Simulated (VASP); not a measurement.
Hf: single point with LDA

Hf:

```
Hf
1.0
     0.00000    2.22000    2.22000
     2.22000    0.00000    2.22000
     2.22000    2.22000    0.00000
Hf
1
Direct
  0.00000 0.00000 0.00000
```

This isn't the form of Hf at room conditions, which is hcp.

* Program: VASP 6.6.1
* Task: single point
* Functional: LDA
* Potentials or basis: VASP PAW LDA potentials, release 64 (Hf_pv)
* Cutoff: 500 eV
* k mesh: 9 × 9 × 9
* Occupations: methfessel-paxton, width 0.1 eV
* Spin: no spin polarisation
* Dipole correction: no
* Further INCAR settings: ALGO = Normal; EDIFF = 1e-06; NBANDS = 11

```yaml
Pressure: -5.1 GPa
Band_gap_on_the_k_mesh: zero (bands 5 and 6 overlap by 1.89 eV)
```

Levels at points of the mesh, in eV from the Fermi level:
```
           k point  band 2  band 3  band 4  band 5  band 6  band 7  band 8  band 9
(0.00, 0.00, 0.00)  -29.84  -29.84   -7.27    1.28    1.28    1.28    4.10    4.10
```

Run time: 11 s on 1 thread of AMD EPYC 7R43 64-Core Processor (Zen 3), with other jobs on the host, peak memory 0.09 GiB.

Caveat: the cell stands under tension; spin-orbit coupling is left out, which moves the levels of the heavy elements.
